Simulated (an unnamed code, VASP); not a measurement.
SnSe in VASP and in the unnamed code

```xyz
2
Lattice="0.0000 3.3908 3.3908 3.3908 0.0000 3.3908 3.3908 3.3908 0.0000" Properties=species:S:1:pos:R:3 pbc="T T T"
Sn    0.0203    0.0051    0.0264
Se    5.0515    5.1306    5.0313
```

Change from the starting cell: atoms moved at random, drawn with an rms of 0.05 Å.

Alike in both runs: task single point; functional PBE; k mesh 7 × 7 × 7; occupations fermi-dirac, width 0.05 eV; no spin polarisation.

```csv
,VASP,unnamed code
version,VASP 6.6.1,unnamed code
potentials or method,"VASP PAW PBE potentials, release 64 (Sn_d, Se), cutoff 520 eV","all-electron LAPW, scalar-relativistic"
```

```tsv
	VASP	unnamed code	unnamed code less VASP
gap on the k mesh at the Fermi level (eV)	0.24	0.24	+0.002
least direct gap on the mesh (eV)	0.75	0.75	+0.001
pressure (GPa)	0.0	0.0	0.00
traceless stress, the component that is largest in VASP (GPa)	-0.52	-0.51	+0.011
rms of the force components (eV/Å)	0.145	0.144	-0.0015
```

Atom by atom the forces differ by 0.001 eV/Å (rms over components). The unnamed code ran all-electron here, and VASP with PAW potentials.

Run times:

- unnamed code: 113 s of wall time on 1 thread of an Arm Neoverse V1, started by `dft run input.yaml --threads 1 --pin off --max-ram 3072MiB --backend cpu --events-out ev --progress --plain --runs-dir out`.

Each time is that of a single run on a shared host, so it is rough. A time includes anything else that the run computed. The unnamed code was a development build. These times show the scale of the cost.
